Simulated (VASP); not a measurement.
Ni:

```
Ni
1.0
     0.00000    1.64056    1.64056
     1.64056    0.00000    1.64056
     1.64056    1.64056    0.00000
Ni
1
Cartesian
  0.0000 0.0000 0.0000
```

Base run:

```yaml
Program: VASP 6.6.1
Functional: LDA
Potentials_or_basis: VASP PAW LDA potentials, release 64 (Ni)
Cutoff: 520 eV
k_mesh: 24 × 24 × 24
Occupations: gaussian, width 0.15 eV
Spin: collinear spin, ferromagnetic start
Starting_moments: "[0.875] μB"
Fixed_moment: 0.875 μB
```

Its results: pressure 47.7 GPa; site moments Ni +0.86 μB.

Question: The run is repeated on the same cell with these changes: fixed moment from 0.875 μB to 0.375 μB; moments at the start from [0.88] to [0.38]. What comes out?

Answer: Pressure 43.0 GPa; site moments Ni +0.37 μB.

Caveats: the cell stands under pressure; the total moment is fixed, so each spin has its own Fermi level and the state may be an excited one.

Of two timed runs behind this (LDA single point), the shorter needed 66 s of wall time and the longer 69 s, on one MPI rank of Intel Xeon Platinum 8488C (Sapphire Rapids). Launch command: `mpirun -np 1 vasp_std > vasp.out`. The hosts were shared, so the times are rough.
